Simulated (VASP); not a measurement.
# AlN (P6_3mc) in VASP: notebook

AlN is run at these levels: LDA, PBE; tasks: single point.

Program: VASP 6.6.1. These are calculated values, not measurements. Logs are shortened: lines on timing, memory, paths and dates and some standing lists are left out, and cuts for length are marked.

## (1) The cell of the first run

Symmetry: P6_3mc, No. 186, hexagonal system. The conventional cell has a = 3.107 Å, b = 3.107 Å, c = 4.979 Å, α = 90.00°, β = 90.00°, γ = 120.00°. Within 2.5 Å of Al (site symmetry 3m) lie 4 N at 1.89 to 1.90 Å. N (site symmetry 3m) has 4 Al at 1.89 to 1.90 Å within 2.5 Å.

## (2) Single point, LDA

The input, INCAR:

```
SYSTEM = AlN
PREC = Accurate
ENCUT = 600
EDIFF = 1E-6
ISMEAR = 0
SIGMA = 0.01
LREAL = .FALSE.
LASPH = .TRUE.
NELM = 120
ALGO = Normal
ISIF = 2
LWAVE = .FALSE.
LCHARG = .FALSE.
GGA = CA
NBANDS = 16
GGA_COMPAT = .FALSE.
```

The input, KPOINTS:

```
Automatic mesh
0
G
  6 6 4
  0 0 0
```

The input, POSCAR:

```
AlN
1.0
    3.1066937602      0.0000000000      0.0000000000
   -1.5533468801      2.6904757181      0.0000000000
    0.0000000000      0.0000000000      4.9785915519
Al N
2 2
Direct
    0.3333333333      0.6666666667     -0.0032954727
    0.6666666667      0.3333333333      0.4967045273
    0.3333333333      0.6666666667      0.3782954727
    0.6666666667      0.3333333333      0.8782954727
```

Potentials or basis: VASP PAW LDA potentials, release 64 (Al, N).

Started as:

```console
cat potpaw_LDA.64/Al/POTCAR potpaw_LDA.64/N/POTCAR > POTCAR
mpirun -np 1 vasp_std > vasp.out
```

OUTCAR:

```text
SYSTEM = AlN
   PREC = Accurate
   ENCUT = 600
   EDIFF = 1E-6
   ISMEAR = 0
   LREAL = .FALSE.
   LASPH = .TRUE.
   NELM = 120
   ISIF = 2
   GGA = CA

 ion  position               nearest neighbor table
   1  0.333  0.667  0.997-   4 1.89   4 1.89   4 1.89   3 1.90   2 3.07   2 3.07   2 3.07   2 3.07
                             2 3.07   2 3.07
   2  0.667  0.333  0.497-   3 1.89   3 1.89   3 1.89   4 1.90   1 3.07   1 3.07   1 3.07   1 3.07
                             1 3.07   1 3.07
   3  0.333  0.667  0.378-   2 1.89   2 1.89   2 1.89   1 1.90
   4  0.667  0.333  0.878-   1 1.89   1 1.89   1 1.89   2 1.90

  LATTYP: Found a hexagonal cell.
 ALAT       =     3.1066937602
 C/A-ratio  =     1.6025369528

  Lattice vectors:

 A1 = (   3.1066937602,   0.0000000000,   0.0000000000)
 A2 = (  -1.5533468801,   2.6904757181,   0.0000000000)
 A3 = (   0.0000000000,   0.0000000000,   4.9785915519)

Analysis of symmetry for initial positions (statically):
=====================================================================
 Subroutine PRICEL returns:
 Original cell was already a primitive cell.

 Routine SETGRP: Setting up the symmetry group for a
 hexagonal supercell.

 Subroutine GETGRP returns: Found 12 space group operations
 (whereof  6 operations were pure point group operations)
 out of a pool of 24 trial point group operations.

The static configuration has the point symmetry C_3v.
 The point group associated with its full space group is C_6v.

Analysis of symmetry for dynamics (positions and initial velocities):
=====================================================================
 Subroutine PRICEL returns:
 Original cell was already a primitive cell.

 Routine SETGRP: Setting up the symmetry group for a
 hexagonal supercell.

 Subroutine GETGRP returns: Found 12 space group operations
 (whereof  6 operations were pure point group operations)
 out of a pool of 24 trial point group operations.

The dynamic configuration has the point symmetry C_3v.
 The point group associated with its full space group is C_6v.

 Subroutine INISYM returns: Found 12 space group operations
 (whereof  6 operations are pure point group operations),
 and found     1 'primitive' translations

----------------------------------------------------------------------------------------

                                     Primitive cell

  volume of cell :      41.6135

  direct lattice vectors                    reciprocal lattice vectors
     3.106693760  0.000000000  0.000000000     0.321885605  0.185840741  0.000000000
    -1.553346880  2.690475718  0.000000000     0.000000000  0.371681481  0.000000000
     0.000000000  0.000000000  4.978591552     0.000000000  0.000000000  0.200860020

  length of vectors
     3.106693760  3.106693760  4.978591552     0.371681481  0.371681481  0.200860020

  position of ions in fractional coordinates (direct lattice)
     0.333333333  0.666666667  0.996704527
     0.666666667  0.333333333  0.496704527
     0.333333333  0.666666667  0.378295473
     0.666666667  0.333333333  0.878295473

  ion indices of the primitive-cell ions
   primitive index   ion index
                 1           1
                 2           2
                 3           3
                 4           4

----------------------------------------------------------------------------------------

 KPOINTS: Automatic mesh

Automatic generation of k-mesh.
 Grid dimensions read from file:
 generate k-points for:    6    6    4

 Generating k-lattice:

  Cartesian coordinates                     Fractional coordinates (reciprocal lattice)
     0.053647601  0.030973457  0.000000000     0.166666667  0.000000000  0.000000000
     0.000000000  0.061946914  0.000000000     0.000000000  0.166666667  0.000000000
     0.000000000  0.000000000  0.050215005     0.000000000  0.000000000  0.250000000

  Length of vectors
     0.061946914  0.061946914  0.050215005

  Shift w.r.t. Gamma in fractional coordinates (k-lattice)
     0.000000000  0.000000000  0.000000000

 Subroutine IBZKPT returns following result:
 ===========================================

 Found     21 irreducible k-points:

 Following reciprocal coordinates:
            Coordinates               Weight
  0.000000  0.000000  0.000000      1.000000
  0.166667  0.000000  0.000000      6.000000
  0.333333 -0.000000  0.000000      6.000000
  0.500000 -0.000000  0.000000      3.000000
  0.166667  0.166667  0.000000      6.000000
  0.333333  0.166667  0.000000     12.000000
[... 13 lines left out ...]
  0.333333  0.166667  0.500000     12.000000
  0.333333  0.333333  0.500000      2.000000
   k-points           NKPTS =     21   k-points in BZ     NKDIM =     21   number of bands    NBANDS=     16
   number of dos      NEDOS =    301   number of ions     NIONS =      4
   total plane-waves  NPLWV =  31360
   dimension x,y,z NGX =    28 NGY =   28 NGZ =   40
   dimension x,y,z NGXF=    56 NGYF=   56 NGZF=   80
   ions per type =               2   2
   NGX,Y,Z   is equivalent  to a cutoff of  14.98, 14.98, 13.36 a.u.
   NGXF,Y,Z  is equivalent  to a cutoff of  29.97, 29.97, 26.71 a.u.
 SYSTEM =  AlN
   PREC   = accura    normal or accurate (medium, high low for compatibility)
   ISTART =      0    job   : 0-new  1-cont  2-samecut
   ICHARG =      2    charge: 1-file 2-atom 10-const
   ISPIN  =      1    spin polarized calculation?
   LNONCOLLINEAR =      F non collinear calculations
   LSORBIT =      F    spin-orbit coupling
   LASPH  =      T    aspherical Exc in radial PAW
   ENCUT  =  600.0 eV  44.10 Ry    6.64 a.u.   6.20  6.20  9.94*2*pi/ulx,y,z
   NELM   =    120;   NELMIN=  2; NELMDL= -5     # of ELM steps
   EDIFF  = 0.1E-05   stopping-criterion for ELM
   LREAL  =      F    real-space projection
   EDIFFG = 0.1E-04   stopping-criterion for IOM
   NSW    =      0    number of steps for IOM
   IBRION =     -1    ionic relax: 0-MD 1-quasi-New 2-CG
   NFREE  =      0    steps in history (QN), initial steepest desc. (CG)
   ISIF   =      2    stress and relaxation
   ISYM   =      2    0-nonsym 1-usesym 2-fastsym
   POTIM  = 0.5000    time-step for ionic-motion
   TEBEG  =    0.0;   TEEND  =   0.0 temperature during run
   PSTRESS=    0.0 pullay stress
   NELECT =      16.0000    total number of electrons
   NUPDOWN=      -1.0000    fix difference up-down
   EMIN   =  10.00;   EMAX   =-10.00  energy-range for DOS
   EFERMI =   0.00;   METHOD = LEGACY
   ISMEAR =     0;   SIGMA  =   0.01  broadening in eV -4-tet -1-fermi 0-gaus
   EFERMI_NEDOS =   21; number of points for ismear=-14 and -15
   IALGO  =     38    algorithm
   IMIX   =      4    mixing-type and parameters
     AMIX     =   0.40;   BMIX     =  1.00
     AMIX_MAG =   1.60;   BMIX_MAG =  1.00
  volume/ion in A,a.u.               =      10.40        70.21
  Fermi-wavevector in a.u.,A,eV,Ry     =   1.190429  2.249585 19.281103  1.417121
  Thomas-Fermi vector in A             =   2.326514
   LORBIT       =      0    0 simple, 1 ext, 2 COOP (PROOUT), +10 PAW based schemes
   GGA     = CA    functional components
   LHFCALC =     F    Hartree Fock is set to
   AEXX    =    0.0000 exact exchange contribution
   IVDW    =     0    specifies the selected vdW correction
   LEPSILON=     F    determine dielectric tensor
   LRPA    =     F    only Hartree local field effects (RPA)
 non-spin polarized calculation
 Gauss-broadening in eV      SIGMA  =   0.01
  energy-cutoff  :      600.00
  volume of cell :       41.61
 maximum number of plane-waves:      1412
 NGX is ok and might be reduce to    28
   NGX = 13   NGY = 13   NGZ = 19

 number of electron      16.0000000 magnetization

 Free energy of the ion-electron system (eV)
  ---------------------------------------------------
  ext. energy  EPLUGINS =         0.00000000
  ---------------------------------------------------
  free energy    TOTEN  =       -32.83493333 eV

  energy without entropy =      -32.83493333  energy(sigma->0) =      -32.83493333

 E-fermi :   5.9727     XC(G=0): -11.2614

 val. band max:        5.9223694211   @ k =   0.0000   0.0000   0.0000
 cond. band min:      10.1876542189   @ k =   0.0000   0.0000   0.0000
 fundamental gap:      4.2652847978
 Fermi energy:         5.9727362907

 k-point     1 :       0.0000    0.0000    0.0000
  band No.  band energies     occupation
      1      -9.1260      2.00000
      2      -6.8972      2.00000
      3      -0.1419      2.00000
      4       5.0594      2.00000
      5       5.0594      2.00000
      6       5.7131      2.00000
[... 8 lines left out ...]
     15      18.8860      0.00000
     16      18.8860      0.00000

 k-point     2 :       0.1667    0.0000    0.0000
  band No.  band energies     occupation
      1      -8.7696      2.00000
      2      -6.7010      2.00000
      3       0.2776      2.00000
      4       3.6243      2.00000
      5       4.4295      2.00000
      6       4.6611      2.00000
[... 8 lines left out ...]
     15      18.1377      0.00000
     16      18.5725      0.00000

 k-point     3 :       0.3333   -0.0000    0.0000
  band No.  band energies     occupation
      1      -7.8433      2.00000
      2      -6.3499      2.00000
      3       1.3714      2.00000
      4       1.4429      2.00000
      5       2.5817      2.00000
      6       4.0643      2.00000
[... 8 lines left out ...]
     15      17.8617      0.00000
     16      20.1435      0.00000

 k-point     4 :       0.5000   -0.0000    0.0000
  band No.  band energies     occupation
      1      -7.0820      2.00000
      2      -6.3594      2.00000
      3       0.4155      2.00000
      4       1.7156      2.00000
      5       2.5392      2.00000
      6       3.8161      2.00000
[... 8 lines left out ...]
     15      18.6048      0.00000
     16      20.8382      0.00000
[... 267 lines left out ...]
 k-point    19 :       0.1667    0.1667    0.5000
  band No.  band energies     occupation
      1      -7.3727      2.00000
      2      -7.3727      2.00000
      3       1.6939      2.00000
      4       1.6939      2.00000
      5       4.0666      2.00000
      6       4.0666      2.00000
[... 8 lines left out ...]
     15      18.7105      0.00000
     16      18.7105      0.00000

 k-point    20 :       0.3333    0.1667    0.5000
  band No.  band energies     occupation
      1      -6.7146      2.00000
      2      -6.7146      2.00000
      3       0.7139      2.00000
      4       0.7139      2.00000
      5       3.2621      2.00000
      6       3.2621      2.00000
[... 8 lines left out ...]
     15      19.2302      0.00000
     16      19.2302      0.00000

 k-point    21 :       0.3333    0.3333    0.5000
  band No.  band energies     occupation
      1      -6.4750      2.00000
      2      -6.4750      2.00000
      3       1.0337      2.00000
      4       1.0337      2.00000
      5       2.0035      2.00000
      6       2.0035      2.00000
[... 8 lines left out ...]
     15      19.6001      0.00000
     16      19.6001      0.00000

------------------------ aborting loop because EDIFF is reached ----------------------------------------

  FORCE on cell =-STRESS in cart. coord.  units (eV):
  Direction    XX          YY          ZZ          XY          YZ          ZX
  --------------------------------------------------------------------------------------
  -------------------------------------------------------------------------------------
  Total       -0.8614745     -0.8614745     -0.8747819      0.0000000      0.0000000      0.0000000
  in kB      -33.1679770    -33.1679770    -33.6803320      0.0000000      0.0000000      0.0000000
  external PRESSURE =     -33.3387620 kB  Pullay stress =       0.0000000 kB

 VOLUME and BASIS-vectors are now :
 -----------------------------------------------------------------------------
  energy-cutoff  :      600.00
  volume of cell :       41.61
      direct lattice vectors                 reciprocal lattice vectors
     3.106693760  0.000000000  0.000000000     0.321885605  0.185840741  0.000000000
    -1.553346880  2.690475718  0.000000000     0.000000000  0.371681481  0.000000000
     0.000000000  0.000000000  4.978591552     0.000000000  0.000000000  0.200860020

 POSITION                                       TOTAL-FORCE (eV/Angst)
 -----------------------------------------------------------------------------------
     -0.00000      1.79365      4.96218         0.000000     -0.000000     -0.003173
      1.55335      0.89683      2.47289         0.000000     -0.000000     -0.003173
     -0.00000      1.79365      1.88338        -0.000000     -0.000000      0.003173
      1.55335      0.89683      4.37267         0.000000      0.000000      0.003173
 -----------------------------------------------------------------------------------
    total drift:                               -0.000000      0.000000     -0.000896

  FREE ENERGIE OF THE ION-ELECTRON SYSTEM (eV)
  ---------------------------------------------------
  free  energy   TOTEN  =       -32.8349333311 eV

  energy  without entropy=      -32.8349333311  energy(sigma->0) =      -32.83493333
```

Run time: 13 s. Hardware: 1 thread of Intel Xeon 8481C, shared host; peak memory 0.15 GiB.

What came out:

```
Free energy            : -32.8349 eV
Pressure               : -3.3 GPa
Largest force          : 0.003 eV/Å
Band gap on the k mesh : 4.27 eV
```

Forces on the atoms (eV/Å):
```
Al   0.000  0.000 -0.003
Al   0.000  0.000 -0.003
N    0.000  0.000  0.003
N    0.000  0.000  0.003
```

Levels at points of the mesh, in eV from the valence-band top:
```
           k point  band 5  band 6  band 7  band 8  band 9  band 10  band 11  band 12
(0.00, 0.00, 0.00)   -0.86   -0.21   -0.21    0.00    4.27     6.59    10.50    10.98
(0.50, 0.00, 0.00)   -3.38   -2.11   -1.81   -0.69    5.68     5.69     8.12    10.17
(0.00, 0.00, 0.50)   -0.55   -0.55   -0.55   -0.55    6.46     6.46    10.17    10.17
(0.50, 0.00, 0.50)   -1.48   -1.48   -1.38   -1.38    5.20     5.20     9.10     9.10
```

Caveat: the cell stands under tension.

(Part 1 of 2 ends here.)
